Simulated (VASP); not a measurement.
# BiW (rocksalt type) (Fm-3m) in VASP: further runs, part 2 of 2

VASP 6.6.1.

## 3. Single point, PBEsol (19.05 Å³/atom)

This run uses another cell than the first one, of 19.05 Å³/atom.

Contents of INCAR:

```
ALGO = Normal ; EDIFF = 1E-6
ENCUT = 500 ; GGA = PS
GGA_COMPAT = F ; ISIF = 2
ISMEAR = -1 ; LASPH = T
LCHARG = F ; LREAL = F
LWAVE = F ; NBANDS = 22
NELM = 120 ; PREC = Accurate
SIGMA = 0.05
```

Contents of KPOINTS:

```
k-points
0
Gamma
  11 11 11
```

Contents of POSCAR:

```
BiW
1.0
    0.0000000000      2.6709388474      2.6709388474
    2.6709388474      0.0000000000      2.6709388474
    2.6709388474      2.6709388474      0.0000000000
W Bi
1 1
Direct
    0.0000000000      0.0000000000      0.0000000000
    0.5000000000      0.5000000000      0.5000000000
```

Potentials or basis: VASP PAW PBE potentials, release 64 (W_sv, Bi_d).

Started as:

```
$ cat potpaw_PBE.64/W_sv/POTCAR potpaw_PBE.64/Bi_d/POTCAR > POTCAR
$ mpirun -np 1 vasp_std > vasp.out
```

It took 37 s on 1 thread of Intel Xeon 8481C, shared host; peak memory 0.19 GiB.

The run converged. Its results:

```yaml
Free_energy: -13.8987 eV
Pressure: 29.8 GPa
Band_gap_on_the_k_mesh: zero (an odd number of electrons rules out a gap without spin polarisation)
```

Levels at points of the mesh, in eV from the Fermi level:
| k point | band 13 | band 14 | band 15 | band 16 | band 17 | band 18 |
| --- | --- | --- | --- | --- | --- | --- |
| (0.00, 0.00, 0.00) | -1.58 | -0.58 | -0.58 | 1.60 | 1.60 | 1.60 |

Caveat: the cell stands under pressure; the PAW data sets were made with another functional, which shifts forces and pressure a little; spin-orbit coupling is left out, which moves the levels of the heavy elements.

## 4. Single point, PBEsol (16.81 Å³/atom)

This run uses another cell than the first one, of 16.81 Å³/atom.

Contents of INCAR:

```
PREC = Accurate
ENCUT = 500
EDIFF = 1E-6
ISMEAR = -1
SIGMA = 0.05
LREAL = False
LASPH = True
NELM = 120
ALGO = Normal
ISIF = 2
LWAVE = False
LCHARG = True
GGA = PS
LELF = True
LVHAR = True
NBANDS = 22
GGA_COMPAT = False
```

Contents of KPOINTS:

```
Automatic mesh
0
Gamma
  11 11 11
```

Contents of POSCAR:

```
BiW
1.0
    0.0000000000      2.5617970661      2.5617970661
    2.5617970661      0.0000000000      2.5617970661
    2.5617970661      2.5617970661      0.0000000000
W Bi
1 1
Direct
    0.0000000000      0.0000000000      0.0000000000
    0.5000000000      0.5000000000      0.5000000000
```

Potentials or basis: VASP PAW PBE potentials, release 64 (W_sv, Bi_d).

Started as:

```
$ cat potpaw_PBE.64/W_sv/POTCAR potpaw_PBE.64/Bi_d/POTCAR > POTCAR
$ mpirun -np 1 vasp_std > vasp.out
```

OUTCAR:

```text
PREC = Accurate
   ENCUT = 500
   EDIFF = 1E-6
   ISMEAR = -1
   LREAL = False
   LASPH = True
   NELM = 120
   ISIF = 2
   GGA = PS

 ion  position               nearest neighbor table
   1  0.000  0.000  0.000-   2 2.56   2 2.56   2 2.56   2 2.56   2 2.56   2 2.56
   2  0.500  0.500  0.500-   1 2.56   1 2.56   1 2.56   1 2.56   1 2.56   1 2.56

  LATTYP: Found a face centered cubic cell.
 ALAT       =     5.1235941322

  Lattice vectors:

[... 785 lines left out ...]

------------------------ aborting loop because EDIFF is reached ----------------------------------------

  FORCE on cell =-STRESS in cart. coord.  units (eV):
  Direction    XX          YY          ZZ          XY          YZ          ZX
  --------------------------------------------------------------------------------------
  -------------------------------------------------------------------------------------
  Total       14.8021022     14.8021022     14.8021022      0.0000000     -0.0000000      0.0000000
  in kB      705.2933894    705.2933894    705.2933894      0.0000000     -0.0000000      0.0000000
  external PRESSURE =     705.2933894 kB  Pullay stress =       0.0000000 kB

 VOLUME and BASIS-vectors are now :
 -----------------------------------------------------------------------------
  energy-cutoff  :      500.00
  volume of cell :       33.63
      direct lattice vectors                 reciprocal lattice vectors
     0.000000000  2.561797066  2.561797066    -0.195175491  0.195175491  0.195175491
     2.561797066  0.000000000  2.561797066     0.195175491 -0.195175491  0.195175491
     2.561797066  2.561797066  0.000000000     0.195175491  0.195175491 -0.195175491

 POSITION                                       TOTAL-FORCE (eV/Angst)
 -----------------------------------------------------------------------------------
      0.00000      0.00000      0.00000         0.000000      0.000000     -0.000000
      2.56180      2.56180      2.56180         0.000000      0.000000      0.000000
 -----------------------------------------------------------------------------------
    total drift:                                0.000000      0.000000      0.000000

  FREE ENERGIE OF THE ION-ELECTRON SYSTEM (eV)
  ---------------------------------------------------
  free  energy   TOTEN  =       -12.5509319326 eV

  energy  without entropy=      -12.5310580056  energy(sigma->0) =      -12.54099497
```

Run time: 38 s. Hardware: 1 thread of Intel Xeon 8481C, shared host; peak memory 0.18 GiB.

Results:

```
Free energy            : -12.5509 eV
Pressure               : 70.5 GPa
Band gap on the k mesh : zero (an odd number of electrons rules out a gap without spin polarisation)
```

Caveat: the cell stands under pressure; the PAW data sets were made with another functional, which shifts forces and pressure a little; spin-orbit coupling is left out, which moves the levels of the heavy elements.

## 5. The runs side by side

| cell | gap on the mesh (eV) | pressure (GPa) |
| --- | --- | --- |
| a = 3.988 Å, angles 60.0°, 2 atoms | none | 0.1 |
| a = 3.777 Å, angles 60.0°, 2 atoms | none | 29.8 |
| a = 3.623 Å, angles 60.0°, 2 atoms | none | 70.5 |

Alike in all rows: task single point; level PBEsol; potentials or basis VASP PAW PBE potentials, release 64 (W_sv, Bi_d); no spin polarisation; k mesh 11 × 11 × 11; cutoff (eV) 500; smearing fermi-dirac 0.05 eV.

Caveats: the PAW data sets were made with another functional, which shifts forces and pressure a little; spin-orbit coupling is left out, which moves the levels of the heavy elements; the cell stands under pressure (at least some runs).

Total energies depend on the potentials used, so only differences within one code and one set of settings carry meaning.
